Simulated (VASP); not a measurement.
# Ca3ZrN3: single point with PBE

The system is Ca3ZrN3.

```
Ca Zr N
1.0
     4.86144   -0.00121   -0.00200
    -0.00119    4.86130    0.00118
    -0.00204    0.00122    4.86226
Ca Zr N
3 1 3
Cartesian
  -0.0162 2.4522 2.4529
  2.4088 0.0145 2.4512
  2.4091 2.4510 0.0141
  -0.1316 0.1315 0.1320
  2.6123 -0.0038 -0.0043
  0.0025 2.2491 -0.0026
  0.0023 -0.0025 2.2489
```

* Program: VASP 6.6.1
* Task: single point
* Functional: PBE
* Potentials or basis: VASP PAW PBE potentials, release 64 (Ca_sv, Zr_sv, N)
* Cutoff: 520 eV
* k mesh: 4 × 4 × 4
* Occupations: gaussian, width 0.2 eV
* Spin: no spin polarisation
* Dipole correction: no
* Further INCAR settings: ALGO = Normal; EDIFF = 1e-07; NBANDS = 38

```yaml
Pressure: 0.4 GPa
Largest_force: 0.020 eV/Å
Band_gap_on_the_k_mesh: zero (an odd number of electrons rules out a gap without spin polarisation)
```

Forces on the atoms (eV/Å):
```
Ca   0.001  0.001  0.000
Ca  -0.001  0.000  0.000
Ca  -0.001  0.001  0.000
Zr   0.011 -0.011 -0.012
N    0.000  0.005  0.005
N   -0.005  0.000  0.005
N   -0.005  0.005  0.002
```

Levels at points of the mesh, in eV from the Fermi level:
| k point | band 24 | band 25 | band 26 | band 27 | band 28 | band 29 | band 30 | band 31 | band 32 | band 33 |
| --- | --- | --- | --- | --- | --- | --- | --- | --- | --- | --- |
| (0.00, 0.00, 0.00) | -1.59 | -1.59 | -1.24 | -0.97 | -0.97 | -0.76 | 1.18 | 1.28 | 1.28 | 3.37 |
| (0.50, 0.00, 0.00) | -2.01 | -1.86 | -1.57 | -1.42 | -1.04 | -0.23 | 1.64 | 2.29 | 2.87 | 2.97 |
| (0.00, 0.50, 0.00) | -2.01 | -1.86 | -1.57 | -1.42 | -1.04 | -0.23 | 1.64 | 2.29 | 2.87 | 2.97 |
| (0.50, 0.50, 0.00) | -2.65 | -1.91 | -1.91 | -1.75 | -1.60 | 0.49 | 2.07 | 2.67 | 2.69 | 3.19 |
| (0.00, 0.00, 0.50) | -2.01 | -1.86 | -1.57 | -1.42 | -1.04 | -0.23 | 1.64 | 2.29 | 2.87 | 2.97 |
| (0.50, 0.00, 0.50) | -2.65 | -1.91 | -1.91 | -1.75 | -1.61 | 0.49 | 2.07 | 2.67 | 2.69 | 3.20 |
| (0.00, 0.50, 0.50) | -2.65 | -1.91 | -1.91 | -1.75 | -1.61 | 0.49 | 2.07 | 2.67 | 2.69 | 3.20 |
| (0.50, 0.50, 0.50) | -2.95 | -2.95 | -1.77 | -1.77 | -1.75 | 1.03 | 2.40 | 2.41 | 2.41 | 3.93 |

It took 89 s on 1 thread of AMD EPYC 9R45 96-Core Processor (Zen 5), on a shared host, peak memory 0.26 GiB.

Caveat: an odd number of electrons without spin polarisation forces a metal; a magnetic or distorted state may lie lower.
